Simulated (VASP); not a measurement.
Input of a VASP 6.6.1 run:

The input INCAR:

```
ALGO = Normal
EDIFF = 1E-7
EDIFFG = -0.04
ENCUT = 600
GGA = PE
IBRION = 2
ISIF = 3
ISMEAR = 0
LASPH = True
LCHARG = False
LREAL = False
LWAVE = False
NELM = 60
NSW = 90
PREC = Accurate
SIGMA = 0.1
```

KPOINTS

```
k-points
0
Gamma
  4 4 4
```

POSCAR

```
Si4Ru
1.0
    4.1411919100      0.0000000000      0.0000000000
    0.0000000000      4.1411919100      0.0000000000
    0.0000000000      0.0000000000      5.1732055800
Si Ru
4 1
Direct
    0.5000000000      0.5000000000      0.8485699500
    0.5000000000      0.5000000000      0.1514300500
    0.0000000000      0.0000000000      0.3351664500
    0.0000000000      0.0000000000      0.6648335500
    0.5000000000      0.5000000000      0.5000000000
```

Potentials or basis: VASP PAW PBE potentials, release 64 (Si, Ru_pv).

Run with:

```sh
$ cat potpaw_PBE.64/Si/POTCAR potpaw_PBE.64/Ru_pv/POTCAR > POTCAR
$ mpirun -np 1 vasp_std > vasp.out
```

(1) Predict the space group after relaxing (to 0.1 Å).

(2) Predict the relaxed cell.

Answers

(1) P4/mmm (No. 123).

(2) a = 2.928 Å, b = 2.928 Å, c = 9.565 Å, α = 90.00°, β = 90.00°, γ = 90.00°.

Caveat: a cell axis changed by over 15 % at a fixed basis, so the end point is rough.

The PBE cell relaxation behind this (5 atoms in its input) needed 13 min (wall time) on one MPI rank of AMD EPYC 9R45 (Zen 5). The host was shared with other jobs, which can slow a run.
